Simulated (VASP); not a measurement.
A run of VASP 6.6.1 is set up as follows.

INCAR

```
SYSTEM = Hg
  PREC = Accurate
  ENCUT = 520
  EDIFF = 1E-6
  ISMEAR = -1
  SIGMA = 0.1
  LREAL = .False.
  LASPH = .True.
  NELM = 60
  ALGO = Normal
  ISIF = 2
  LWAVE = .False.
  LCHARG = .False.
  NBANDS = 19
```

File KPOINTS:

```
Automatic mesh
0
Gamma
  19 19 10
  0 0 0
```

Contents of POSCAR:

```
Hg
1.0
    3.1143789863      0.0000000000      0.0000000000
   -1.5571894932      2.6971313192      0.0000000000
    0.0000000000      0.0000000000      5.2827171125
Hg
2
Direct
    0.3333333333      0.6666666667      0.2500000000
    0.6666666667      0.3333333333      0.7500000000
```

Potentials or basis: VASP PAW LDA potentials, release 64 (Hg).

The run is started by

```console
$ cat potpaw_LDA.64/Hg/POTCAR > POTCAR
$ mpirun -np 1 vasp_std > vasp.out
```

(1) What does it give for the band gap on the k mesh?

(2) What does it give for the pressure?

Answers

(1) zero (bands 12 and 13 overlap by 2.11 eV).

(2) 0.4 GPa.

Caveat: spin-orbit coupling is left out, which moves the levels of the heavy elements.

Timing: the LDA single point behind this (2 atoms in its input) took 2.2 min on one MPI rank of virtual AMD Turin. The host was shared with other jobs, which can slow a run.
